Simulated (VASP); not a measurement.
Wanted: the native input for a VASP 6.6.1 run.

| Quantity | Value |
| --- | --- |
| Task | single point |
| Functional | PBE |
| Potentials or basis | VASP PAW PBE potentials, release 64 (B, Pd) |
| Cutoff | 500 eV |
| k mesh | 5 × 5 × 3 |
| Occupations | gaussian, width 0.2 eV |
| Spin | no spin polarisation |
| Dipole correction | no |
| Further INCAR settings | ALGO = Normal; EDIFF = 1e-06; NBANDS = 29 |

The structure of B3Pd lies in POSCAR:

```
B3Pd
1.0
    3.3220246190      0.0000000000      0.0000000000
    0.0000000000      3.3220246190      0.0000000000
    0.0000000000      0.0000000000      8.5128749876
B Pd
6 2
Direct
    0.6687967485      0.6687967485      0.0000000000
    0.3312032515      0.3312032515      0.0000000000
    0.3312032515      0.6687967485      0.5000000000
    0.6687967485      0.3312032515      0.5000000000
    0.0000000000      0.0000000000      0.0000000000
    0.0000000000      0.0000000000      0.5000000000
    0.0000000000      0.0000000000      0.2500000000
    0.0000000000      0.0000000000      0.7500000000
```

The cell was generated, and may not be a known phase.

These files were run (other wordings do the same):

INCAR

```
PREC     = Accurate       # precision mode
ENCUT    = 500            # plane-wave cutoff, eV
EDIFF    = 1E-6           # SCF threshold, eV
ISMEAR   = 0              # smearing method
SIGMA    = 0.2            # smearing width, eV
LREAL    = F              # projectors in reciprocal space
LASPH    = T              # aspherical terms in the spheres
NELM     = 120            # most SCF steps
ALGO     = Normal         # electronic algorithm
ISIF     = 2              # what is computed and relaxed
LWAVE    = F              # write WAVECAR
LCHARG   = F              # write CHGCAR
GGA      = PE             # functional
NBANDS   = 29             # bands
GGA_COMPAT= F
```

KPOINTS

```
Automatic mesh
0
Gamma
  5 5 3
```

Potentials or basis: VASP PAW PBE potentials, release 64 (B, Pd).

Run with:

```bash
$ cat potpaw_PBE.64/B/POTCAR potpaw_PBE.64/Pd/POTCAR > POTCAR
$ mpirun -np 1 vasp_std > vasp.out
```

It gave:

- Pressure: -0.1 GPa
- Largest force: 0.095 eV/Å
- Band gap on the k mesh: zero (bands 19 and 20 overlap by 0.75 eV)

Caveat: the k points lie up to 0.38 Å⁻¹ apart, too coarse for converged energies and pressures of a metal.

Run time: 48 s on 1 thread of Intel Xeon 8259CL, on a shared host, peak memory 0.19 GiB.
